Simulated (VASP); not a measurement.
# AlSn in VASP: notebook

The runs below take AlSn through single point, with HSE06, PBE.

Program: VASP 6.6.1. These are calculated values, not measurements. Logs are shortened: lines on timing, memory, paths and dates and some standing lists are left out, and cuts for length are marked.

### Step 1. The cell of the first run

Symmetry: P-6m2, No. 187, hexagonal system. Conventional cell: a = 4.170 Å, b = 4.170 Å, c = 3.285 Å, α = 90.00°, β = 90.00°, γ = 120.00°. Within 3.8 Å of Sn (site symmetry -6m2) lie 6 Al at 2.91 Å and 2 Sn at 3.28 Å. Al (site symmetry -6m2) has 6 Sn at 2.91 Å and 2 Al at 3.28 Å within 3.8 Å.

### Step 2. Single point, HSE06

File POSCAR:

```
AlSn
1.0
    4.1699295613      0.0000000000      0.0000000000
   -2.0849647806      3.6112649320      0.0000000000
    0.0000000000      0.0000000000      3.2846527272
Sn Al
1 1
Direct
    0.3333333333      0.6666666667      0.5000000000
    0.0000000000      0.0000000000      0.0000000000
```

File INCAR.step1:

```
PREC = Accurate
ENCUT = 520
EDIFF = 1E-5
ISMEAR = -1
SIGMA = 0.05
LREAL = F
LASPH = T
NELM = 100
ALGO = Normal
ISIF = 2
LWAVE = T
LCHARG = F
GGA = PE
NBANDS = 16
```

File INCAR.step2:

```
PREC = Accurate
ENCUT = 520
EDIFF = 1E-6
ISMEAR = -1
SIGMA = 0.05
LREAL = F
LASPH = T
NELM = 100
ALGO = Normal
ISIF = 2
LWAVE = F
LCHARG = F
GGA = PE
LHFCALC = T
HFSCREEN = 0.2079
PRECFOCK = Normal
ISTART = 1
NBANDS = 16
```

File KPOINTS:

```
regular mesh
0
Gamma
  4 4 6
```

Potentials or basis: VASP PAW PBE potentials, release 64 (Sn_d, Al).

Run with:

```sh
$ cat potpaw_PBE.64/Sn_d/POTCAR potpaw_PBE.64/Al/POTCAR > POTCAR
$ cp INCAR.step1 INCAR
$ mpirun -np 1 vasp_std > vasp.out
$ cp INCAR.step2 INCAR
$ mpirun -np 1 vasp_std > vasp.out
```

OUTCAR:

```text
PREC = Accurate
   ENCUT = 520
   EDIFF = 1E-6
   ISMEAR = -1
   LREAL = F
   LASPH = T
   NELM = 100
   ISIF = 2
   GGA = PE
   LHFCALC = T
   HFSCREEN = 0.2079
   PRECFOCK = Normal
   ISTART = 1

 ion  position               nearest neighbor table
   1  0.333  0.667  0.500-   2 2.91   2 2.91   2 2.91   2 2.91   2 2.91   2 2.91
   2  0.000  0.000  0.000-   1 2.91   1 2.91   1 2.91   1 2.91   1 2.91   1 2.91

  LATTYP: Found a hexagonal cell.
 ALAT       =     4.1699295613
 C/A-ratio  =     0.7876998110

  Lattice vectors:

 A1 = (   4.1699295613,   0.0000000000,   0.0000000000)
 A2 = (  -2.0849647806,   3.6112649320,   0.0000000000)
 A3 = (   0.0000000000,   0.0000000000,   3.2846527272)

Analysis of symmetry for initial positions (statically):
=====================================================================
 Subroutine PRICEL returns:
 Original cell was already a primitive cell.

 Routine SETGRP: Setting up the symmetry group for a
 hexagonal supercell.

 Subroutine GETGRP returns: Found 12 space group operations
 (whereof 12 operations were pure point group operations)
 out of a pool of 24 trial point group operations.

The static configuration has the point symmetry D_3h.

Analysis of symmetry for dynamics (positions and initial velocities):
=====================================================================
 Subroutine PRICEL returns:
 Original cell was already a primitive cell.

 Routine SETGRP: Setting up the symmetry group for a
 hexagonal supercell.

 Subroutine GETGRP returns: Found 12 space group operations
 (whereof 12 operations were pure point group operations)
 out of a pool of 24 trial point group operations.

The dynamic configuration has the point symmetry D_3h.

 Subroutine INISYM returns: Found 12 space group operations
 (whereof 12 operations are pure point group operations),
 and found     1 'primitive' translations

----------------------------------------------------------------------------------------

                                     Primitive cell

  volume of cell :      49.4627

  direct lattice vectors                    reciprocal lattice vectors
     4.169929561  0.000000000  0.000000000     0.239812204  0.138455641  0.000000000
    -2.084964781  3.611264932  0.000000000     0.000000000  0.276911281  0.000000000
     0.000000000  0.000000000  3.284652727     0.000000000  0.000000000  0.304446187

  length of vectors
     4.169929561  4.169929561  3.284652727     0.276911281  0.276911281  0.304446187

  position of ions in fractional coordinates (direct lattice)
     0.333333333  0.666666667  0.500000000
     0.000000000  0.000000000  0.000000000

  ion indices of the primitive-cell ions
   primitive index   ion index
                 1           1
                 2           2

----------------------------------------------------------------------------------------

 KPOINTS: regular mesh

Automatic generation of k-mesh.
 Grid dimensions read from file:
 generate k-points for:    4    4    6

 Generating k-lattice:

  Cartesian coordinates                     Fractional coordinates (reciprocal lattice)
     0.059953051  0.034613910  0.000000000     0.250000000  0.000000000  0.000000000
     0.000000000  0.069227820  0.000000000     0.000000000  0.250000000  0.000000000
     0.000000000  0.000000000  0.050741031     0.000000000  0.000000000  0.166666667

  Length of vectors
     0.069227820  0.069227820  0.050741031

  Shift w.r.t. Gamma in fractional coordinates (k-lattice)
     0.000000000  0.000000000  0.000000000

 Subroutine IBZKPT returns following result:
 ===========================================

 Found     16 irreducible k-points:

 Following reciprocal coordinates:
            Coordinates               Weight
  0.000000  0.000000  0.000000      1.000000
  0.250000 -0.000000  0.000000      6.000000
  0.500000 -0.000000  0.000000      3.000000
  0.250000  0.250000  0.000000      6.000000
  0.000000  0.000000  0.166667      2.000000
  0.250000 -0.000000  0.166667     12.000000
[... 8 lines left out ...]
  0.500000 -0.000000  0.500000      3.000000
  0.250000  0.250000  0.500000      6.000000
   k-points           NKPTS =     16   k-points in BZ     NKDIM =     96   number of bands    NBANDS=     16
   number of dos      NEDOS =    301   number of ions     NIONS =      2
   total plane-waves  NPLWV =  24576
   dimension x,y,z NGX =    32 NGY =   32 NGZ =   24
   dimension x,y,z NGXF=    64 NGYF=   64 NGZF=   48
   ions per type =               1   1
   NGX,Y,Z   is equivalent  to a cutoff of  12.76, 12.76, 12.15 a.u.
   NGXF,Y,Z  is equivalent  to a cutoff of  25.52, 25.52, 24.29 a.u.
 SYSTEM =  unknown system
   PREC   = accura    normal or accurate (medium, high low for compatibility)
   ISTART =      1    job   : 0-new  1-cont  2-samecut
   ICHARG =      0    charge: 1-file 2-atom 10-const
   ISPIN  =      1    spin polarized calculation?
   LNONCOLLINEAR =      F non collinear calculations
[... 35 lines left out ...]
   NKREDZ  =     1    reduce k-point grid by
   AEXX    =    0.2500 exact exchange contribution
   HFSCREEN=    0.2079 screening length (either q_TF or 0.3 A-1)
   HFSCREENC=   0.2079 screening length for correlation (either q_TF or 0.3 A-1)
   ENCUTFOCK=  -1.0 apply spherical cutoff to Coloumb kernel
   IVDW    =     0    specifies the selected vdW correction
   LEPSILON=     F    determine dielectric tensor
   LRPA    =     F    only Hartree local field effects (RPA)
 non-spin polarized calculation
  energy-cutoff  :      520.00
  volume of cell :       49.46
 maximum number of plane-waves:      1348
 NGX is ok and might be reduce to    32
  NGX = 24; NGY = 24; NGZ = 20

 number of electron      16.9999994 magnetization

 Free energy of the ion-electron system (eV)
  ---------------------------------------------------
  ext. energy  EPLUGINS =         0.00000000
  ---------------------------------------------------
  free energy    TOTEN  =        -7.98759646 eV

  energy without entropy =       -7.97081260  energy(sigma->0) =       -7.97920453

 E-fermi :   6.7785     XC(G=0):  -8.0213

 val. band max:        6.7754401124   @ k =   0.2500  -0.0000   0.1667
 cond. band min:       6.9246324066   @ k =   0.2500  -0.0000   0.3333
 fundamental gap:      0.1491922942
 Fermi energy:         6.7784846236

 k-point     1 :       0.0000    0.0000    0.0000
  band No.  band energies     occupation
      1     -17.1219      2.00000
      2     -16.9706      2.00000
      3     -16.9706      2.00000
      4     -16.9649      2.00000
      5     -16.9649      2.00000
      6      -5.3814      2.00000
[... 8 lines left out ...]
     15      19.4977      0.00000
     16      20.5318      0.00000

 k-point     2 :       0.2500   -0.0000    0.0000
  band No.  band energies     occupation
      1     -17.1173      2.00000
      2     -16.9744      2.00000
      3     -16.9716      2.00000
      4     -16.9663      2.00000
      5     -16.9538      2.00000
      6      -4.6511      2.00000
[... 8 lines left out ...]
     15      16.7095      0.00000
     16      18.9479      0.00000

 k-point     3 :       0.5000   -0.0000    0.0000
  band No.  band energies     occupation
      1     -17.1129      2.00000
      2     -16.9782      2.00000
      3     -16.9727      2.00000
      4     -16.9676      2.00000
      5     -16.9426      2.00000
      6      -3.2350      2.00000
[... 8 lines left out ...]
     15      17.6397      0.00000
     16      18.0545      0.00000

 k-point     4 :       0.2500    0.2500    0.0000
  band No.  band energies     occupation
      1     -17.1126      2.00000
      2     -16.9769      2.00000
      3     -16.9741      2.00000
      4     -16.9623      2.00000
      5     -16.9482      2.00000
      6      -3.3683      2.00000
[... 8 lines left out ...]
     15      16.9182      0.00000
     16      17.5799      0.00000
[... 172 lines left out ...]
 k-point    14 :       0.2500   -0.0000    0.5000
  band No.  band energies     occupation
      1     -17.0523      2.00000
      2     -17.0462      2.00000
      3     -16.9562      2.00000
      4     -16.9444      2.00000
      5     -16.9207      2.00000
      6      -1.1263      2.00000
[... 8 lines left out ...]
     15      16.3368      0.00000
     16      16.4760      0.00000

 k-point    15 :       0.5000   -0.0000    0.5000
  band No.  band energies     occupation
      1     -17.0602      2.00000
      2     -17.0480      2.00000
      3     -16.9586      2.00000
      4     -16.9341      2.00000
      5     -16.9129      2.00000
      6       0.2245      2.00000
[... 8 lines left out ...]
     15      19.9553      0.00000
     16      20.7471      0.00000

 k-point    16 :       0.2500    0.2500    0.5000
  band No.  band energies     occupation
      1     -17.0574      2.00000
      2     -17.0508      2.00000
      3     -16.9514      2.00000
      4     -16.9402      2.00000
      5     -16.9141      2.00000
      6       0.1044      2.00000
[... 8 lines left out ...]
     15      15.9409      0.00000
     16      20.6177      0.00000

------------------------ aborting loop because EDIFF is reached ----------------------------------------

  FORCE on cell =-STRESS in cart. coord.  units (eV):
  Direction    XX          YY          ZZ          XY          YZ          ZX
  --------------------------------------------------------------------------------------
  -------------------------------------------------------------------------------------
  Total        0.0456985      0.0456985     -0.2340940      0.0000000      0.0000000     -0.0000000
  in kB        1.4802490      1.4802490     -7.5826918      0.0000000      0.0000000     -0.0000000
  external PRESSURE =      -1.5407313 kB  Pullay stress =       0.0000000 kB

 VOLUME and BASIS-vectors are now :
 -----------------------------------------------------------------------------
  energy-cutoff  :      520.00
  volume of cell :       49.46
      direct lattice vectors                 reciprocal lattice vectors
     4.169929561  0.000000000  0.000000000     0.239812204  0.138455641  0.000000000
    -2.084964781  3.611264932  0.000000000     0.000000000  0.276911281  0.000000000
     0.000000000  0.000000000  3.284652727     0.000000000  0.000000000  0.304446187

 POSITION                                       TOTAL-FORCE (eV/Angst)
 -----------------------------------------------------------------------------------
     -0.00000      2.40751      1.64233         0.000000      0.000000      0.000000
      0.00000      0.00000      0.00000        -0.000000      0.000000      0.000000
 -----------------------------------------------------------------------------------
    total drift:                                0.000005     -0.000014      0.000002

  FREE ENERGIE OF THE ION-ELECTRON SYSTEM (eV)
  ---------------------------------------------------
  free  energy   TOTEN  =        -7.9875964588 eV

  energy  without entropy=       -7.9708125963  energy(sigma->0) =       -7.97920453
```

It took 18 min on 1 thread of Intel Xeon Platinum 8259CL at 2.50GHz (Skylake/Cascade Lake), shared host; peak memory 0.28 GiB.

What came out:

| Quantity | Value |
| --- | --- |
| Free energy | -7.9876 eV |
| Pressure | -0.2 GPa |
| Band gap on the k mesh | zero (an odd number of electrons rules out a gap without spin polarisation) |

Stress tensor (GPa, compression positive):
```
 0.15  0.00  0.00
 0.00  0.15  0.00
 0.00  0.00 -0.76
```

Levels at points of the mesh, in eV from the Fermi level:
| k point | band 6 | band 7 | band 8 | band 9 | band 10 | band 11 |
| --- | --- | --- | --- | --- | --- | --- |
| (0.00, 0.00, 0.00) | -12.16 | -0.62 | -0.62 | 0.97 | 2.81 | 3.35 |
| (0.50, 0.00, 0.00) | -10.01 | -7.55 | -2.45 | 0.63 | 4.89 | 7.10 |
| (0.00, 0.00, 0.50) | -8.62 | -7.42 | 2.90 | 2.90 | 3.87 | 3.87 |
| (0.50, 0.00, 0.50) | -6.55 | -5.10 | -3.88 | -2.88 | 1.13 | 2.47 |

Caveat: the k points lie up to 0.43 Å⁻¹ apart, too coarse for converged energies and pressures of a metal; the PAW data sets were made with another functional, which shifts forces and pressure a little; spin-orbit coupling is left out, which moves the levels of the heavy elements.

### Step 3. Single point, HSE06

This run uses another cell than the first one, of 25.24 Å³/atom.

File POSCAR:

```
AlSn
1.0
    4.1981056157      0.0000000000      0.0000000000
   -2.0990528078      3.6356661109      0.0000000000
    0.0000000000      0.0000000000      3.3068470000
Sn Al
1 1
Direct
    0.3333333333      0.6666666667      0.5000000000
    0.0000000000      0.0000000000      0.0000000000
```

File INCAR.step1:

```
PREC = Accurate ; ENCUT = 520
EDIFF = 1E-5 ; ISMEAR = -1
SIGMA = 0.05 ; LREAL = F
LASPH = T ; NELM = 100
ALGO = Normal ; ISIF = 2
LWAVE = T ; GGA = PE
NBANDS = 16
```

File INCAR.step2:

```
PREC = Accurate ; ENCUT = 520
EDIFF = 1E-6 ; ISMEAR = -1
SIGMA = 0.05 ; LREAL = F
LASPH = T ; NELM = 100
ALGO = Normal ; ISIF = 2
LWAVE = F ; LCHARG = T
GGA = PE ; LHFCALC = T
HFSCREEN = 0.2079 ; PRECFOCK = Normal
LELF = T ; LVHAR = T
ISTART = 1 ; NBANDS = 16
```

KPOINTS is that of step 2.

Potentials or basis: VASP PAW PBE potentials, release 64 (Sn_d, Al).

Run with:

```sh
$ cat potpaw_PBE.64/Sn_d/POTCAR potpaw_PBE.64/Al/POTCAR > POTCAR
$ cp INCAR.step1 INCAR
$ mpirun -np 1 vasp_std > vasp.out
$ cp INCAR.step2 INCAR
$ mpirun -np 1 vasp_std > vasp.out
```

Wall time 25 min (1 thread of Intel Xeon Platinum 8259CL at 2.50GHz (Skylake/Cascade Lake), shared host); peak memory 0.28 GiB.

It converged, with:

* Free energy: -7.9837 eV
* Pressure: -1.2 GPa
* Band gap on the k mesh: zero (an odd number of electrons rules out a gap without spin polarisation)

Stress tensor (GPa, compression positive):
```
-0.90  0.00  0.00
 0.00 -0.90  0.00
 0.00  0.00 -1.73
```

Levels at points of the mesh, in eV from the Fermi level:
| k point | band 5 | band 6 | band 7 | band 8 | band 9 | band 10 | band 11 | band 12 |
| --- | --- | --- | --- | --- | --- | --- | --- | --- |
| (0.00, 0.00, 0.00) | -23.72 | -12.00 | -0.58 | -0.58 | 0.85 | 2.78 | 3.35 | 3.35 |
| (0.50, 0.00, 0.00) | -23.70 | -9.90 | -7.43 | -2.38 | 0.64 | 4.82 | 7.01 | 7.67 |
| (0.00, 0.00, 0.50) | -23.69 | -8.52 | -7.30 | 2.86 | 2.86 | 3.83 | 3.83 | 4.19 |
| (0.50, 0.00, 0.50) | -23.67 | -6.53 | -5.01 | -3.79 | -2.85 | 1.15 | 2.47 | 3.99 |

Caveat: the k points lie up to 0.43 Å⁻¹ apart, too coarse for converged energies and pressures of a metal; the PAW data sets were made with another functional, which shifts forces and pressure a little; spin-orbit coupling is left out, which moves the levels of the heavy elements.

### Step 4. Single point, PBE

This run uses another cell than the first one, of 25.24 Å³/atom.

File INCAR:

```
ALGO = Normal
EDIFF = 1E-6
ENCUT = 500
GGA = PE
GGA_COMPAT = F
ISIF = 2
ISMEAR = -1
LASPH = T
LCHARG = F
LREAL = F
LWAVE = F
NBANDS = 16
NELM = 120
PREC = Accurate
SIGMA = 0.05
```

File KPOINTS:

```
k-points
0
Gamma
  6 6 7
```

POSCAR is that of step 3.

Run with:

```sh
$ cat potpaw_PBE.64/Sn_d/POTCAR potpaw_PBE.64/Al/POTCAR > POTCAR
$ mpirun -np 1 vasp_std > vasp.out
```

It took 8.7 s on 1 thread of Intel Xeon 8481C, shared host; peak memory 0.17 GiB.

It converged, with:

```
Free energy            : -7.2282 eV
Pressure               : -0.3 GPa
Band gap on the k mesh : zero (an odd number of electrons rules out a gap without spin polarisation)
```

Stress tensor (GPa, compression positive):
```
 1.23  0.00  0.00
 0.00  1.23  0.00
 0.00  0.00 -3.26
```

Levels at points of the mesh, in eV from the Fermi level:
| k point | band 5 | band 6 | band 7 | band 8 | band 9 | band 10 | band 11 | band 12 |
| --- | --- | --- | --- | --- | --- | --- | --- | --- |
| (0.00, 0.00, 0.00) | -21.28 | -10.48 | -0.26 | -0.26 | 0.65 | 2.56 | 3.09 | 3.09 |
| (0.50, 0.00, 0.00) | -21.26 | -8.66 | -6.37 | -1.86 | 0.56 | 4.39 | 6.45 | 7.10 |

Caveat: spin-orbit coupling is left out, which moves the levels of the heavy elements.

### Step 5. Single point, PBE

This run uses another cell than the first one, of 25.23 Å³/atom.

File INCAR:

```
SYSTEM = AlSn
ALGO = Normal
EDIFF = 1E-6
ENCUT = 500
GGA = PE
GGA_COMPAT = .FALSE.
ISIF = 2
ISMEAR = -1
LASPH = .TRUE.
LCHARG = .FALSE.
LREAL = .FALSE.
LWAVE = .FALSE.
NBANDS = 16
NELM = 120
PREC = Accurate
SIGMA = 0.05
```

File KPOINTS:

```
k-points
0
G
  6 6 7
  0 0 0
```

File POSCAR:

```
AlSn
1.0
    4.1981056157      0.0419810562      0.0000000000
   -2.0626961467      3.6146755828      0.0000000000
    0.0000000000      0.0000000000      3.3068470000
Sn Al
1 1
Direct
    0.3333333333      0.6666666667      0.5000000000
    0.0000000000      0.0000000000      0.0000000000
```

Run with:

```sh
$ cat potpaw_PBE.64/Sn_d/POTCAR potpaw_PBE.64/Al/POTCAR > POTCAR
$ mpirun -np 1 vasp_std > vasp.out
```

Wall time 29 s (1 thread of Intel Xeon (Emerald Rapids), shared host); peak memory 0.2 GiB.

The run converged. Its results:

| Item | Value |
| --- | --- |
| Free energy | -7.2258 eV |
| Pressure | -0.3 GPa |
| Largest force | 0.084 eV/Å |
| Band gap on the k mesh | zero (an odd number of electrons rules out a gap without spin polarisation) |

Forces on the atoms (eV/Å):
```
Sn   0.084 -0.002  0.000
Al  -0.084  0.002  0.000
```

Stress tensor (GPa, compression positive):
```
 1.25 -0.75  0.00
-0.75  1.25  0.00
 0.00  0.00 -3.27
```

Levels at points of the mesh, in eV from the Fermi level:
| k point | band 4 | band 5 | band 6 | band 7 | band 8 | band 9 | band 10 | band 11 | band 12 | band 13 |
| --- | --- | --- | --- | --- | --- | --- | --- | --- | --- | --- |
| (0.00, 0.00, 0.00) | -21.28 | -21.28 | -10.49 | -0.31 | -0.20 | 0.64 | 2.56 | 2.99 | 3.21 | 5.15 |
| (0.50, 0.00, 0.00) | -21.28 | -21.27 | -8.72 | -6.36 | -1.76 | 0.69 | 4.32 | 6.48 | 7.05 | 7.88 |
| (0.00, 0.50, 0.00) | -21.28 | -21.27 | -8.66 | -6.37 | -1.87 | 0.56 | 4.39 | 6.45 | 7.10 | 7.91 |
| (0.50, 0.50, 0.00) | -21.28 | -21.27 | -8.60 | -6.37 | -1.97 | 0.43 | 4.45 | 6.41 | 7.16 | 7.96 |

Caveat: spin-orbit coupling is left out, which moves the levels of the heavy elements.

### Step 6. Summary

```csv
level,cell,k mesh,cutoff (eV),grid for exact exchange (PRECFOCK),share of exact exchange,screening parameter,gap on the mesh (eV),pressure (GPa)
HSE06,"a = 4.170, b = 4.170, c = 3.285 Å, angles 90.0, 90.0, 120.0°, 2 atoms",4 × 4 × 6,520,Normal,0.25,0.2079 1/Å,none,-0.2
HSE06,"a = 4.198, b = 4.198, c = 3.307 Å, angles 90.0, 90.0, 120.0°, 2 atoms",4 × 4 × 6,520,Normal,0.25,0.2079 1/Å,none,-1.2
PBE,"a = 4.198, b = 4.198, c = 3.307 Å, angles 90.0, 90.0, 120.0°, 2 atoms",6 × 6 × 7,500,-,-,-,none,-0.3
PBE,"a = 4.198, b = 4.162, c = 3.307 Å, angles 90.0, 90.0, 119.1°, 2 atoms",6 × 6 × 7,500,-,-,-,none,-0.3
```

Alike in all rows: task single point; potentials or basis VASP PAW PBE potentials, release 64 (Sn_d, Al); no spin polarisation; smearing fermi-dirac 0.05 eV.

Caveats: some runs use coarse meshes; spin-orbit coupling is left out, which moves the levels of the heavy elements; the PAW data sets were made with another functional, which shifts forces and pressure a little (at least some runs).

Total energies depend on the potentials used, so only differences within one code and one set of settings carry meaning.

The gap in the log of VASP goes by the Fermi energy; the results here count the filled bands.